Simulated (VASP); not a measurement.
GeSb2Te4:

```
Ge Sb Te
1.0
     7.32076    0.09418    0.00559
     0.05482    4.20874    0.03516
    -2.30909    0.02667    6.86206
Ge Sb Te
1 2 4
Direct
  0.51468 0.99582 0.50640
  0.00619 0.99757 0.00091
  0.50827 0.49926 0.00807
  0.73539 0.51004 0.72371
  0.24127 0.99902 0.73657
  0.25581 0.48785 0.27791
  0.76390 0.01377 0.25295
```

| Item | Value |
| --- | --- |
| Program | VASP 6.6.1 |
| Task | relaxation of cell and atoms |
| Functional | PBEsol |
| Potentials or basis | VASP PAW PBE potentials, release 64 (Ge_d, Sb, Te) |
| Cutoff | 600 eV |
| k mesh | 4 × 4 × 4 |
| Occupations | fermi-dirac, width 0.05 eV |
| Spin | no spin polarisation |

At the start: pressure 0.8 GPa; volume 30.20 Å³/atom.

**Question.** Where does the relaxation end?

**Answer.** Over 38 steps the energy falls by 36.0 meV/atom and the volume is 31.16 Å³/atom (+3.2 %); space group P1 (No. 1, to 0.1 Å) before, Pm (No. 6, to 0.1 Å).

The path:
| step | energy change (eV) | largest force (eV/Å) | pressure (GPa) | volume (Å³) |
| --- | --- | --- | --- | --- |
| 1 | 0.0000 | 0.8447 | 0.78 | 211.43 |
| 2 | -0.1220 | 0.4114 | -0.61 | 215.83 |
| 3 | -0.1258 | 0.4314 | -0.44 | 215.16 |
| 4 | -0.1624 | 0.3410 | -0.04 | 213.32 |
| 5 | -0.1791 | 0.2335 | 0.55 | 211.09 |
| 6 | -0.1900 | 0.1912 | -0.19 | 213.99 |
| 7 | -0.1900 | 0.1910 | -0.17 | 213.86 |
| 8 | -0.1970 | 0.1621 | -0.13 | 213.83 |
| 9 | -0.2011 | 0.1885 | -0.05 | 213.79 |
| 10 | -0.2071 | 0.2112 | 0.13 | 213.47 |
| 11 | -0.2099 | 0.2221 | 0.34 | 213.12 |
| 12 | -0.2157 | 0.2031 | 0.20 | 214.00 |
| 13 | -0.2222 | 0.2168 | -0.10 | 216.66 |
| 14 | -0.2277 | 0.2105 | -0.07 | 216.81 |
| 15 | -0.2313 | 0.2173 | 0.07 | 217.07 |
| 16 | -0.2376 | 0.1821 | 0.03 | 217.52 |
| 17 | -0.2432 | 0.1602 | 0.00 | 218.39 |
| 18 | -0.2470 | 0.0906 | -0.06 | 218.59 |
| 19 | -0.2481 | 0.0710 | -0.10 | 218.77 |
| 20 | -0.2496 | 0.0632 | 0.05 | 218.19 |
| 21 | -0.2497 | 0.0655 | 0.11 | 218.04 |
| 22 | -0.2505 | 0.0472 | -0.04 | 218.53 |
| 23 | -0.2505 | 0.0438 | -0.11 | 218.70 |
| 24 | -0.2511 | 0.0387 | -0.03 | 218.42 |
| 25 | -0.2511 | 0.0402 | 0.01 | 218.32 |
| 26 | -0.2514 | 0.0310 | 0.01 | 218.29 |
| 27 | -0.2517 | 0.0217 | 0.03 | 218.24 |
| 28 | -0.2518 | 0.0205 | -0.06 | 218.47 |
| 29 | -0.2518 | 0.0208 | -0.04 | 218.44 |
| 30 | -0.2520 | 0.0145 | 0.01 | 218.28 |
| 31 | -0.2520 | 0.0183 | 0.02 | 218.22 |
| 32 | -0.2520 | 0.0269 | 0.04 | 218.11 |
| 33 | -0.2520 | 0.0221 | 0.02 | 218.17 |
| 34 | -0.2521 | 0.0194 | -0.01 | 218.21 |
| 35 | -0.2521 | 0.0183 | -0.01 | 218.23 |
| 36 | -0.2522 | 0.0143 | -0.01 | 218.21 |
| 37 | -0.2523 | 0.0111 | -0.01 | 218.17 |
| 38 | -0.2523 | 0.0088 | 0.01 | 218.11 |

Final structure:
```cif
data_structure
_symmetry_space_group_name_H-M 'P 1'
_symmetry_Int_Tables_number 1
_cell_length_a 7.5016
_cell_length_b 4.2415
_cell_length_c 7.2577
_cell_angle_alpha 89.908
_cell_angle_beta 109.180
_cell_angle_gamma 90.223
_cell_volume 218.11
loop_
_atom_site_label
_atom_site_type_symbol
_atom_site_fract_x
_atom_site_fract_y
_atom_site_fract_z
_atom_site_occupancy
Ge1 Ge 0.53600 0.99598 0.50443 1
Sb1 Sb 0.03908 0.99600 0.00649 1
Sb2 Sb 0.49373 0.50316 0.99727 1
Te1 Te 0.73604 0.50030 0.73968 1
Te2 Te 0.23405 0.00282 0.72909 1
Te3 Te 0.24498 0.50030 0.27274 1
Te4 Te 0.74165 0.00477 0.25683 1
```

Caveat: the PAW data sets were made with another functional, which shifts forces and pressure a little.

Time and hardware: the PBEsol cell relaxation behind this (7 atoms in its input) took 34 min of wall time on one MPI rank of Intel Xeon 6975P-C (Granite Rapids). The command was `mpirun -np 1 vasp_std > vasp.out`. The host was shared with other jobs.
